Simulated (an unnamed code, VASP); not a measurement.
**Two plane-wave programs on CoBr3**

Contents of INCAR:

```
SYSTEM = CoBr3
ALGO = Normal
EDIFF = 1E-6
ENCUT = 520
GGA = PE
ISIF = 2
ISMEAR = 0
ISPIN = 2
LASPH = .True.
LCHARG = .True.
LDAU = .True.
LDAUJ = 0 0
LDAUL = 2 -1
LDAUPRINT = 1
LDAUTYPE = 2
LDAUU = 3.3 0
LELF = .True.
LMAXMIX = 4
LORBIT = 11
LREAL = .False.
LVHAR = .True.
LWAVE = .False.
MAGMOM = 2.88 -0.14 -0.14 -0.14
NBANDS = 27
NELM = 150
PREC = Accurate
SIGMA = 0.05
```

KPOINTS

```
k-points
0
Gamma
  6 6 6
  0 0 0
```

File POSCAR:

```
CoBr3
1.0
    5.2355449058      0.0000000000      0.0000000000
    0.0000000000      5.2355449058      0.0000000000
    0.0000000000      0.0000000000      5.2355449058
Co Br
1 3
Direct
    0.0000000000      0.0000000000      0.0000000000
    0.5000000000      0.0000000000      0.0000000000
    0.0000000000      0.0000000000      0.5000000000
    0.0000000000      0.5000000000      0.0000000000
```

Input for the unnamed code:

```yaml
crystal:
  lattice:
    - [5.2355449058, 0.0, 0.0]
    - [0.0, 5.2355449058, 0.0]
    - [0.0, 0.0, 5.2355449058]
  atoms:
    - { symbol: Co, position: [0.0, 0.0, 0.0], spin: 2.84 }
    - { symbol: Br, position: [0.5, 0.0, 0.0] }
    - { symbol: Br, position: [0.0, 0.0, 0.5] }
    - { symbol: Br, position: [0.0, 0.5, 0.0] }
basis:
  ecutwfc: 420
  ecutrho_ratio: 4
kpoints:
  mp_grid: { grid: [6, 6, 6] }
hamiltonian:
  xc: pbe
  hubbard:
    sites:
      - { species: Co, l: d, u_eff: 3.3, starting_ns: start.occupation_matrices }
    ns_hold: { iters: 6 }
scf:
  occupations: { method: gaussian, width: 0.05 }
  lower_state_search: "off"
output:
  forces: true
  stress: true
  eigenvalues: true
  populations: true
  hubbard: { sites: [{ species: Co, l: d }] }
magnetization:
  spin_polarized: true
```

Alike in both runs: task single point; functional PBE; k mesh 6 × 6 × 6; occupations gaussian, width 0.05 eV; collinear spin; Hubbard terms Co d U = 3.3 eV.

```csv
,VASP,unnamed code
version,VASP 6.6.1,unnamed code
potentials or method,"VASP PAW PBE potentials, release 64 (Co, Br)","scalar-relativistic, plane waves, PAW"
plane-wave cutoff (eV),520,420
valence electrons in the cell,30,38
```

The unnamed code gave:

* gap on the k mesh at the Fermi level (eV): none
* pressure (GPa): -1.3
* net moment per atom (μB): 0.55
* size of the moment on the site where the two differ most (μB): 0.12

Question: Estimate VASP's values.

Answer: gap on the k mesh at the Fermi level (eV): none; pressure (GPa): -1.6; net moment per atom (μB): 0.96; size of the moment on the site where the two differ most (μB): 0.32.

The net moments are unlike, so the other rows may belong to different states. Site moments also hang on the region over which each program counts them. The programs project onto different local orbitals, so the same U acts differently, and such runs can settle in different states. A gap of «none» marks a metal or a gap that the smearing closes. VASP's potentials hold 30 valence electrons a cell and the unnamed code's 38, so a difference there can come from the potentials and not from the codes. The unnamed code's warnings: filled band counts differ across k points, symmetry narrowed by occupation matrices.

Cost of the runs:

|  | unnamed code | VASP |
| --- | --- | --- |
| wall time | 33 s | not given |
| run on | 2 threads | 1 core |
| processor | Arm Neoverse V2 | Intel Xeon 6975P-C (Granite Rapids) |
| launch command | `dft run input.yaml --threads 2 --pin off --max-ram 2662MiB --backend cpu --events-out ev --progress --plain --runs-dir out` | `mpirun -np 1 vasp_std > vasp.out` |

Each time is that of a single run on a shared host, so it is rough. A time includes anything else that the run computed. The unnamed code was a development build. These times show the scale of the cost.
